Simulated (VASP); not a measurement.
# SiC (F-43m) in VASP: notebook

The runs below take SiC through single point, relaxation of cell and atoms, with PBE.

Everything below comes from runs of VASP 6.6.1. Logs are shortened: lines on timing, memory, paths and dates and some standing lists are left out, and cuts for length are marked.

**The experiment to reproduce.**

From “Insight into the structural, elastic and electronic properties of a new orthorhombic 6O-SiC polytype”, 2020, pmc:7200658, for a bulk crystal of SiC: band gap 2.4 eV (indirect).

The runs below are set against these values where they give the same quantity.

### 1 The cell of the first run

The structure is cubic, space group F-43m (No. 216). The conventional cell has a = 4.380 Å, b = 4.380 Å, c = 4.380 Å, α = 90.00°, β = 90.00°, γ = 90.00°. Si (site symmetry -43m) has 4 C at 1.90 Å within 2.5 Å. Within 2.5 Å of C (site symmetry -43m) lie 4 Si at 1.90 Å.

### 2 Single point, PBE

Contents of INCAR:

```
SYSTEM = SiC
PREC = Accurate ; ENCUT = 600
EDIFF = 1E-6 ; ISMEAR = 0
SIGMA = 0.02 ; LREAL = .FALSE.
LASPH = .TRUE. ; NELM = 120
ALGO = Normal ; ISIF = 2
LWAVE = .FALSE. ; LCHARG = .FALSE.
GGA = PE ; NBANDS = 11
GGA_COMPAT = .FALSE.
```

Contents of KPOINTS:

```
regular mesh
0
G
  16 16 16
  0 0 0
```

Contents of POSCAR:

```
SiC
1.0
    0.0000000000      2.1898633726      2.1898633726
    2.1898633726      0.0000000000      2.1898633726
    2.1898633726      2.1898633726      0.0000000000
Si C
1 1
Direct
    0.0000000000      0.0000000000      0.0000000000
    0.2500000000      0.2500000000      0.2500000000
```

Potentials or basis: VASP PAW PBE potentials, release 64 (Si, C).

Launch:

```
$ cat potpaw_PBE.64/Si/POTCAR potpaw_PBE.64/C/POTCAR > POTCAR
$ mpirun -np 1 vasp_std > vasp.out
```

OUTCAR:

```text
SYSTEM = SiC
   PREC = Accurate
   ENCUT = 600
   EDIFF = 1E-6
   ISMEAR = 0
   LREAL = .FALSE.
   LASPH = .TRUE.
   NELM = 120
   ISIF = 2
   GGA = PE

 ion  position               nearest neighbor table
   1  0.000  0.000  0.000-   2 1.90   2 1.90   2 1.90   2 1.90
   2  0.250  0.250  0.250-   1 1.90   1 1.90   1 1.90   1 1.90

  LATTYP: Found a face centered cubic cell.
 ALAT       =     4.3797267452

  Lattice vectors:

 A1 = (   0.0000000000,   2.1898633726,   2.1898633726)
 A2 = (   2.1898633726,   0.0000000000,   2.1898633726)
 A3 = (   2.1898633726,   2.1898633726,   0.0000000000)

Analysis of symmetry for initial positions (statically):
=====================================================================
 Subroutine PRICEL returns:
 Original cell was already a primitive cell.

 Routine SETGRP: Setting up the symmetry group for a
 face centered cubic supercell.

 Subroutine GETGRP returns: Found 24 space group operations
 (whereof 24 operations were pure point group operations)
 out of a pool of 48 trial point group operations.

The static configuration has the point symmetry T_d .

Analysis of symmetry for dynamics (positions and initial velocities):
=====================================================================
 Subroutine PRICEL returns:
 Original cell was already a primitive cell.

 Routine SETGRP: Setting up the symmetry group for a
 face centered cubic supercell.

 Subroutine GETGRP returns: Found 24 space group operations
 (whereof 24 operations were pure point group operations)
 out of a pool of 48 trial point group operations.

The dynamic configuration has the point symmetry T_d .

 Subroutine INISYM returns: Found 24 space group operations
 (whereof 24 operations are pure point group operations),
 and found     1 'primitive' translations

----------------------------------------------------------------------------------------

                                     Primitive cell

  volume of cell :      21.0030

  direct lattice vectors                    reciprocal lattice vectors
     0.000000000  2.189863373  2.189863373    -0.228324747  0.228324747  0.228324747
     2.189863373  0.000000000  2.189863373     0.228324747 -0.228324747  0.228324747
     2.189863373  2.189863373  0.000000000     0.228324747  0.228324747 -0.228324747

  length of vectors
     3.096934481  3.096934481  3.096934481     0.395470062  0.395470062  0.395470062

  position of ions in fractional coordinates (direct lattice)
     0.000000000  0.000000000  0.000000000
     0.250000000  0.250000000  0.250000000

  ion indices of the primitive-cell ions
[... 85 lines left out ...]
   PSTRESS=    0.0 pullay stress
   NELECT =       8.0000    total number of electrons
   NUPDOWN=      -1.0000    fix difference up-down
   EMIN   =  10.00;   EMAX   =-10.00  energy-range for DOS
   EFERMI =   0.00;   METHOD = LEGACY
   ISMEAR =     0;   SIGMA  =   0.02  broadening in eV -4-tet -1-fermi 0-gaus
   EFERMI_NEDOS =   21; number of points for ismear=-14 and -15
   IALGO  =     38    algorithm
   IMIX   =      4    mixing-type and parameters
     AMIX     =   0.40;   BMIX     =  1.00
     AMIX_MAG =   1.60;   BMIX_MAG =  1.00
  volume/ion in A,a.u.               =      10.50        70.87
  Fermi-wavevector in a.u.,A,eV,Ry     =   1.186710  2.242556 19.160810  1.408280
  Thomas-Fermi vector in A             =   2.322877
   LORBIT       =      0    0 simple, 1 ext, 2 COOP (PROOUT), +10 PAW based schemes
   GGA     = PE    functional components
   LHFCALC =     F    Hartree Fock is set to
   AEXX    =    0.0000 exact exchange contribution
   IVDW    =     0    specifies the selected vdW correction
   LEPSILON=     F    determine dielectric tensor
   LRPA    =     F    only Hartree local field effects (RPA)
 non-spin polarized calculation
 Gauss-broadening in eV      SIGMA  =   0.02
  energy-cutoff  :      600.00
  volume of cell :       21.00
 maximum number of plane-waves:       725
 NGX is ok and might be reduce to    28

 number of electron       8.0000000 magnetization

 Free energy of the ion-electron system (eV)
  ---------------------------------------------------
  ext. energy  EPLUGINS =         0.00000000
  ---------------------------------------------------
  free energy    TOTEN  =       -15.06233548 eV

  energy without entropy =      -15.06233548  energy(sigma->0) =      -15.06233548

 E-fermi :   8.0250     XC(G=0): -11.2912

 val. band max:        7.9395099897   @ k =   0.0000   0.0000   0.0000
 cond. band min:       9.3106875631   @ k =   0.5000   0.5000   0.0000
 fundamental gap:      1.3711775734
 Fermi energy:         8.0249912407

 k-point     1 :       0.0000    0.0000    0.0000
  band No.  band energies     occupation
      1      -7.3469      2.00000
      2       7.9395      2.00000
      3       7.9395      2.00000
      4       7.9395      2.00000
      5      13.9983      0.00000
      6      15.1448      0.00000
      7      15.1448      0.00000
      8      15.1448      0.00000
      9      22.3602      0.00000
     10      22.3602      0.00000
     11      24.1901      0.00000
[... 309 lines left out ...]
 k-point    24 :      -0.0625    0.0625    0.0000
  band No.  band energies     occupation
      1      -7.1457      2.00000
      2       7.0297      2.00000
      3       7.5368      2.00000
      4       7.9159      2.00000
      5      14.4040      0.00000
      6      15.0816      0.00000
      7      15.2700      0.00000
      8      15.7514      0.00000
      9      20.9463      0.00000
     10      21.7842      0.00000
     11      24.6415      0.00000

 [... further k-points ...]

------------------------ aborting loop because EDIFF is reached ----------------------------------------

  FORCE on cell =-STRESS in cart. coord.  units (eV):
  Direction    XX          YY          ZZ          XY          YZ          ZX
  --------------------------------------------------------------------------------------
  -------------------------------------------------------------------------------------
  Total       -0.0240775     -0.0240775     -0.0240775      0.0000000     -0.0000000     -0.0000000
  in kB       -1.8367099     -1.8367099     -1.8367099      0.0000000     -0.0000000     -0.0000000
  external PRESSURE =      -1.8367099 kB  Pullay stress =       0.0000000 kB

 VOLUME and BASIS-vectors are now :
 -----------------------------------------------------------------------------
  energy-cutoff  :      600.00
  volume of cell :       21.00
      direct lattice vectors                 reciprocal lattice vectors
     0.000000000  2.189863373  2.189863373    -0.228324747  0.228324747  0.228324747
     2.189863373  0.000000000  2.189863373     0.228324747 -0.228324747  0.228324747
     2.189863373  2.189863373  0.000000000     0.228324747  0.228324747 -0.228324747

 POSITION                                       TOTAL-FORCE (eV/Angst)
 -----------------------------------------------------------------------------------
      0.00000      0.00000      0.00000        -0.000000     -0.000000     -0.000000
      1.09493      1.09493      1.09493         0.000000      0.000000      0.000000
 -----------------------------------------------------------------------------------
    total drift:                               -0.000000     -0.000000     -0.000000

  FREE ENERGIE OF THE ION-ELECTRON SYSTEM (eV)
  ---------------------------------------------------
  free  energy   TOTEN  =       -15.0623354791 eV

  energy  without entropy=      -15.0623354791  energy(sigma->0) =      -15.06233548
```

stdout:

```text
POSCAR found type information on POSCAR SiC
 POSCAR found :  2 types and       2 ions
 scaLAPACK will be used
 LDA part: xc-table for (Slater+PW92), standard interpolation
 POSCAR, INCAR and KPOINTS ok, starting setup
 FFT: planning ... GRIDC
 FFT: planning ... GRID_SOFT
 FFT: planning ... GRID
 WAVECAR not read
 entering main loop
```

It used 36 s of CPU time on 1 thread of Intel(R) Xeon(R) Processor (Emerald Rapids) (shared host).

Results:

| Property | Result |
| --- | --- |
| Free energy | -15.0623 eV |
| Pressure | -0.2 GPa |
| Band gap on the k mesh | 1.37 eV (least direct gap 4.53 eV) |

### 3 Single point, PBE (10.19 Å³/atom)

This run uses another cell than the first one, of 10.19 Å³/atom.

Contents of INCAR:

```
SYSTEM = SiC
PREC = Accurate
ENCUT = 600
EDIFF = 1E-6
ISMEAR = 0
SIGMA = 0.02
LREAL = .False.
LASPH = .True.
NELM = 120
ALGO = Normal
ISIF = 2
LWAVE = .False.
LCHARG = .True.
GGA = PE
LELF = .True.
LVHAR = .True.
NBANDS = 11
GGA_COMPAT = .False.
```

Contents of KPOINTS:

```
regular mesh
0
Gamma
  16 16 16
  0 0 0
```

Contents of POSCAR:

```
SiC
1.0
    0.0000000000      2.1677420281      2.1677420281
    2.1677420281      0.0000000000      2.1677420281
    2.1677420281      2.1677420281      0.0000000000
Si C
1 1
Direct
    0.0000000000      0.0000000000      0.0000000000
    0.2500000000      0.2500000000      0.2500000000
```

Potentials or basis: VASP PAW PBE potentials, release 64 (Si, C).

Launch:

```
$ cat potpaw_PBE.64/Si/POTCAR potpaw_PBE.64/C/POTCAR > POTCAR
$ mpirun -np 1 vasp_std > vasp.out
```

OUTCAR:

```text
SYSTEM = SiC
   PREC = Accurate
   ENCUT = 600
   EDIFF = 1E-6
   ISMEAR = 0
   LREAL = .False.
   LASPH = .True.
   NELM = 120
   ISIF = 2
   GGA = PE

 ion  position               nearest neighbor table
   1  0.000  0.000  0.000-   2 1.88   2 1.88   2 1.88   2 1.88
   2  0.250  0.250  0.250-   1 1.88   1 1.88   1 1.88   1 1.88

  LATTYP: Found a face centered cubic cell.
 ALAT       =     4.3354840562

  Lattice vectors:

 A1 = (   0.0000000000,   2.1677420281,   2.1677420281)
[... 521 lines left out ...]

------------------------ aborting loop because EDIFF is reached ----------------------------------------

  FORCE on cell =-STRESS in cart. coord.  units (eV):
  Direction    XX          YY          ZZ          XY          YZ          ZX
  --------------------------------------------------------------------------------------
  -------------------------------------------------------------------------------------
  Total        0.8482326      0.8482326      0.8482326      0.0000000     -0.0000000      0.0000000
  in kB       66.7072078     66.7072078     66.7072078      0.0000000     -0.0000000      0.0000000
  external PRESSURE =      66.7072078 kB  Pullay stress =       0.0000000 kB

 VOLUME and BASIS-vectors are now :
 -----------------------------------------------------------------------------
  energy-cutoff  :      600.00
  volume of cell :       20.37
      direct lattice vectors                 reciprocal lattice vectors
     0.000000000  2.167742028  2.167742028    -0.230654752  0.230654752  0.230654752
     2.167742028  0.000000000  2.167742028     0.230654752 -0.230654752  0.230654752
     2.167742028  2.167742028  0.000000000     0.230654752  0.230654752 -0.230654752

 POSITION                                       TOTAL-FORCE (eV/Angst)
 -----------------------------------------------------------------------------------
      0.00000      0.00000      0.00000        -0.000000     -0.000000     -0.000000
      1.08387      1.08387      1.08387         0.000000      0.000000      0.000000
 -----------------------------------------------------------------------------------
    total drift:                                0.000000      0.000000      0.000000

  FREE ENERGIE OF THE ION-ELECTRON SYSTEM (eV)
  ---------------------------------------------------
  free  energy   TOTEN  =       -15.0492947847 eV

  energy  without entropy=      -15.0492947847  energy(sigma->0) =      -15.04929478
```

OSZICAR:

```text
N       E                     dE             d eps       ncg     rms          rms(c)
DAV:   1     0.546400933028E+01    0.54640E+01   -0.43192E+03  3326   0.693E+02
DAV:   2    -0.162549856498E+02   -0.21719E+02   -0.20720E+02  4032   0.118E+02
DAV:   3    -0.169445461688E+02   -0.68956E+00   -0.68816E+00  3922   0.173E+01
DAV:   4    -0.169471652851E+02   -0.26191E-02   -0.26189E-02  3634   0.135E+00
DAV:   5    -0.169471767629E+02   -0.11478E-04   -0.11478E-04  3920   0.834E-02    0.897E+00
DAV:   6    -0.151113868478E+02    0.18358E+01   -0.65107E+00  3571   0.115E+01    0.398E+00
DAV:   7    -0.150569982015E+02    0.54389E-01   -0.40665E-01  3841   0.364E+00    0.180E+00
DAV:   8    -0.150490843802E+02    0.79138E-02   -0.20675E-02  3631   0.961E-01    0.172E-01
DAV:   9    -0.150491848427E+02   -0.10046E-03   -0.16358E-03  4009   0.232E-01    0.113E-01
DAV:  10    -0.150492922034E+02   -0.10736E-03   -0.23081E-04  3589   0.931E-02    0.264E-02
DAV:  11    -0.150492943887E+02   -0.21854E-05   -0.40360E-05  3835   0.334E-02    0.689E-03
DAV:  12    -0.150492947847E+02   -0.39598E-06   -0.18397E-06  3009   0.828E-03
   1 F= -.15049295E+02 E0= -.15049295E+02  d E =-.546337E-11
```

stdout:

```text
POSCAR found type information on POSCAR SiC
 POSCAR found :  2 types and       2 ions
 scaLAPACK will be used
 LDA part: xc-table for (Slater+PW92), standard interpolation
 POSCAR, INCAR and KPOINTS ok, starting setup
 FFT: planning ... GRIDC
 FFT: planning ... GRID_SOFT
 FFT: planning ... GRID
 WAVECAR not read
 entering main loop
```

Run time: 18 s. Hardware: 1 thread of Intel Xeon 8481C, shared host; peak memory 0.16 GiB.

Results:

* Free energy: -15.0493 eV
* Pressure: 6.7 GPa
* Band gap on the k mesh: 1.34 eV (least direct gap 4.56 eV)

Caveat: the cell stands under pressure.

### 4 Relaxation of cell and atoms, PBE

This run uses another cell than the first one, of 10.35 Å³/atom.

Contents of INCAR:

```
PREC = Accurate
ENCUT = 600
EDIFF = 1E-7
ISMEAR = 0
SIGMA = 0.02
LREAL = False
LASPH = True
NELM = 120
ALGO = Normal
ISIF = 3
LWAVE = False
LCHARG = False
GGA = PE
IBRION = 2
NSW = 100
EDIFFG = -0.002
GGA_COMPAT = False
NELMIN = 4
```

Contents of KPOINTS:

```
Automatic mesh
0
Gamma
  16 16 16
```

Contents of POSCAR:

```
SiC
1.0
    0.0000000000      2.1790000000      2.1790000000
    2.1790000000      0.0000000000      2.1790000000
    2.1790000000      2.1790000000      0.0000000000
Si C
1 1
Direct
    0.0000000000      0.0000000000      0.0000000000
    0.2500000000      0.2500000000      0.2500000000
```

Launch:

```
$ cat potpaw_PBE.64/Si/POTCAR potpaw_PBE.64/C/POTCAR > POTCAR
$ mpirun -np 1 vasp_std > vasp.out
```

Wall time 70 s (1 thread of Intel Xeon 8481C, shared host); peak memory 0.18 GiB.

It converged, with:

```yaml
Free_energy: -15.0620 eV
Relaxed_volume: 10.49 Å³/atom
Relaxed_cell: a = 3.096 Å, b = 3.096 Å, c = 3.096 Å, α = 60.00°, β = 60.00°, γ = 60.00°
Space_group_after_relaxing_to_0.1_Å: F-43m (No. 216)
Energy_gained_by_relaxing: 1.4 meV/atom
Ionic_steps: 3
Pressure_after_relaxing: 0.0 GPa
Band_gap_on_the_k_mesh: 1.37 eV (least direct gap 4.53 eV)
```

The path:
```
step  energy change (eV)  largest force (eV/Å)  pressure (GPa)  volume (Å³)
   1              0.0000                0.0000            3.07        20.69
   2              0.0001                0.0000           -2.98        21.29
   3             -0.0028                0.0000            0.00        20.99
```

Final structure:
```xyz
2
Lattice="0.0000 2.1892 2.1892 2.1892 0.0000 2.1892 2.1892 2.1892 0.0000" Properties=species:S:1:pos:R:3 pbc="T T T"
Si    0.0000    0.0000    0.0000
C     1.0946    1.0946    1.0946
```

Levels at points of the mesh, in eV from the valence-band top:
```
           k point  band 1  band 2  band 3  band 4  band 5  band 6  band 7  band 8
(0.00, 0.00, 0.00)  -15.29    0.00    0.00    0.00    6.07    7.21    7.21    7.21
(0.50, 0.00, 0.00)  -11.78   -8.46   -1.05   -1.05    5.31    7.17    7.17    9.98
(0.50, 0.50, 0.00)  -10.34   -7.75   -3.16   -3.16    1.37    4.27   13.87   13.87
```

A k mesh can miss the band edges. As with any semilocal functional, this PBE gap is likely too small.

### 5 Summary

| task | cell | gap on the mesh (eV) | pressure (GPa) |
| --- | --- | --- | --- |
| single point | a = 3.097 Å, angles 60.0°, 2 atoms | 1.37 | -0.2 |
| single point | a = 3.066 Å, angles 60.0°, 2 atoms | 1.34 | 6.7 |
| relaxation of cell and atoms | relaxed from a = 3.082 Å, angles 60.0°, 2 atoms | 1.37 | 0.0 |

Alike in all rows: level PBE; potentials or basis VASP PAW PBE potentials, release 64 (Si, C); no spin polarisation; k mesh 16 × 16 × 16; cutoff (eV) 600; smearing gaussian 0.02 eV.

Caveats: the cell stands under pressure (at least some runs).

Absolute energies hang on the potentials; compare differences alone.

### 6 Against experiment

Step 2. Against the measured gap of SiC, 2.4 eV (indirect; quoted in “Insight into the structural, elastic and electronic properties of a new orthorhombic 6O-SiC polytype”, 2020, pmc:7200658), the calculated 1.37 eV is off by -1.03 eV. The value is that of PBE on a finite k mesh, which can miss the band edges, without temperature or zero-point motion. Semilocal functionals fall short of measured gaps as a rule.
